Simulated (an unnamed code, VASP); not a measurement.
Two plane-wave programs on TiO2

Contents of INCAR:

```
ALGO = Normal
EDIFF = 1E-6
ENCUT = 520
GGA = PE
ISIF = 2
ISMEAR = 0
LASPH = True
LCHARG = True
LELF = True
LREAL = False
LVHAR = True
LWAVE = False
NBANDS = 33
NELM = 100
PREC = Accurate
SIGMA = 0.02
```

KPOINTS

```
k-points
0
Gamma
  10 10 10
```

File POSCAR:

```
TiO2
1.0
   -1.8921000000      1.8921000000      4.7573000000
    1.8921000000     -1.8921000000      4.7573000000
    1.8921000000      1.8921000000     -4.7573000000
Ti O
2 4
Direct
    0.0000000000      0.0000000000      0.0000000000
    0.7500000000      0.2500000000      0.5000000000
    0.2081000000      0.2081000000      0.0000000000
    0.9581000000      0.4581000000      0.5000000000
    0.5419000000      0.0419000000      0.5000000000
    0.7919000000      0.7919000000      0.0000000000
```

Input for the unnamed code:

```yaml
crystal:
  lattice:
    - [-1.8921, 1.8921, 4.7573]
    - [1.8921, -1.8921, 4.7573]
    - [1.8921, 1.8921, -4.7573]
  atoms:
    - { symbol: Ti, position: [0.0, 0.0, 0.0] }
    - { symbol: Ti, position: [0.75, 0.25, 0.5] }
    - { symbol: O, position: [0.2081, 0.2081, 0.0] }
    - { symbol: O, position: [0.9581, 0.4581, 0.5] }
    - { symbol: O, position: [0.5419, 0.0419, 0.5] }
    - { symbol: O, position: [0.7919, 0.7919, 0.0] }
basis:
  ecutwfc: 420
kpoints:
  mp_grid: { grid: [10, 10, 10] }
hamiltonian:
  xc: pbe
scf:
  occupations: { method: gaussian, width: 0.02 }
output:
  forces: true
  stress: true
  eigenvalues: true
  populations: true
  write_density: true
  write_potential: true
  elf: true
  volumetric_format: npy
```

Alike in both runs: task single point; functional PBE; k mesh 10 × 10 × 10; occupations gaussian, width 0.02 eV; no spin polarisation.

|  | VASP | unnamed code |
| --- | --- | --- |
| version | VASP 6.6.1 | unnamed code |
| potentials or method | VASP PAW PBE potentials, release 64 (Ti_sv, O) | scalar-relativistic, plane waves, PAW |
| plane-wave cutoff (eV) | 520 | 420 |
| valence electrons in the cell | 48 | 48 |

The unnamed code gave:

```
gap on the k mesh at the Fermi level (eV)                     : 2.14
least direct gap on the mesh (eV)                             : 2.46
pressure (GPa)                                                : 5.2
traceless stress, the component that is largest in VASP (GPa) : 0.86
rms of the force components (eV/Å)                            : 0.048
```

Problem. Estimate VASP's values.

Solution. gap on the k mesh at the Fermi level (eV): 2.11; least direct gap on the mesh (eV): 2.44; pressure (GPa): 5.9; traceless stress, the component that is largest in VASP (GPa): 0.92; rms of the force components (eV/Å): 0.059.

Atom by atom the forces differ by 0.011 eV/Å (rms over components). The functional is the same, so the differences come from potentials, cutoffs and numerics.

Run times:

- unnamed code: 13 s of wall time on 2 threads of an Intel Xeon at 2.7 GHz, started by `dft run input.yaml --threads 2 --pin off --max-ram 5120MiB --backend cpu --events-out ev --progress --plain --runs-dir out`.

Each time is that of a single run on a shared host, so it is rough. A time includes anything else that the run computed. The unnamed code was a development build. These times show the scale of the cost.
